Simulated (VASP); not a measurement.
Runs of VASP 6.6.1 on B7P. The structure is that of space group Fm-3m (No. 225), or close to it. The cells are those of the table. The cell was generated, and may not be a known phase.

```csv
task,cell,k mesh,cutoff (eV),gap on the mesh (eV),pressure (GPa)
relaxation of cell and atoms,"relaxed from a = 4.234 Å, angles 60.0°, 8 atoms",12 × 12 × 12,600,none,0.2
relaxation of cell and atoms,"relaxed from a = 4.246 Å, angles 60.0°, 8 atoms",6 × 6 × 6,500,none,0.8
single point,"a = 4.238 Å, angles 60.0°, 8 atoms",12 × 12 × 12,520,none,-0.3
single point,"a = 4.620 Å, angles 60.0°, 8 atoms",4 × 4 × 4,500,none,(a)
```

Alike in all rows: level PBE; potentials or basis VASP PAW PBE potentials, release 64 (B, P); no spin polarisation; smearing gaussian 0.1 eV.

Problem. Estimate the missing entries.

Solution. (a) -30.6.

Caveats: some runs use coarse meshes; the relaxation stopped at its first step, so nothing moved (at least some runs).

A gap of «none» marks levels without a gap at the run's occupations.

Wall-clock times with 8 atoms in the input: PBE single point (2 runs), 22 to 62 s each; PBE cell relaxation (2 runs), 27 to 75 s each. They ran on one MPI rank of Intel Xeon 8481C or Intel Xeon Platinum 8259CL (Skylake/Cascade Lake). Each time covers all that its run computed. The hosts were shared with other jobs.
